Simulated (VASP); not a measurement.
Wanted: the native input for a VASP 6.6.1 run.

- Task: single point
- Functional: PBEsol
- Potentials or basis: VASP PAW PBE potentials, release 64 (Fe, Pt)
- Cutoff: 600 eV
- k mesh: 4 × 4 × 3
- Occupations: fermi-dirac, width 0.2 eV
- Spin: collinear spin, ferromagnetic start
- Starting moments: [4.5, 0.0] μB
- Dipole correction: no
- Further INCAR settings: ALGO = Normal; EDIFF = 1e-06; NBANDS = 20

The structure of FePt lies in POSCAR:

```
FePt
1.0
    2.6422468582      0.0000000000      0.0000000000
    0.0000000000      2.6422468582      0.0000000000
    0.0000000000      0.0000000000      3.8576865133
Fe Pt
1 1
Direct
    0.0000000000      0.0000000000      0.0000000000
    0.5000000000      0.5000000000      0.5000000000
```

The input as run:

INCAR

```
SYSTEM = FePt
ALGO = Normal ; EDIFF = 1E-6
ENCUT = 600 ; GGA = PS
GGA_COMPAT = .FALSE. ; ISIF = 2
ISMEAR = -1 ; ISPIN = 2
LASPH = .TRUE. ; LCHARG = .FALSE.
LMAXMIX = 4 ; LORBIT = 11
LREAL = .FALSE. ; LWAVE = .FALSE.
MAGMOM = 4.5 0 ; NBANDS = 20
NELM = 200 ; PREC = Accurate
SIGMA = 0.2
```

KPOINTS

```
k-points
0
G
  4 4 3
  0 0 0
```

Potentials or basis: VASP PAW PBE potentials, release 64 (Fe, Pt).

Launch:

```bash
$ cat potpaw_PBE.64/Fe/POTCAR potpaw_PBE.64/Pt/POTCAR > POTCAR
$ mpirun -np 1 vasp_std > vasp.out
```

It gave:

```json
{
  "Pressure": "-2.2 GPa",
  "Net moment": "3.00 μB per cell",
  "Site moments": "Fe +2.74; Pt +0.23 μB",
  "Valence electrons inside the program's atomic spheres": "Fe 7.04; Pt 9.49"
}
```

Caveat: the k points lie up to 0.59 Å⁻¹ apart; the PAW data sets were made with another functional, which shifts forces and pressure a little.

Wall time 24 s on 1 thread of Intel Xeon 8259CL, on a shared host, peak memory 0.14 GiB.
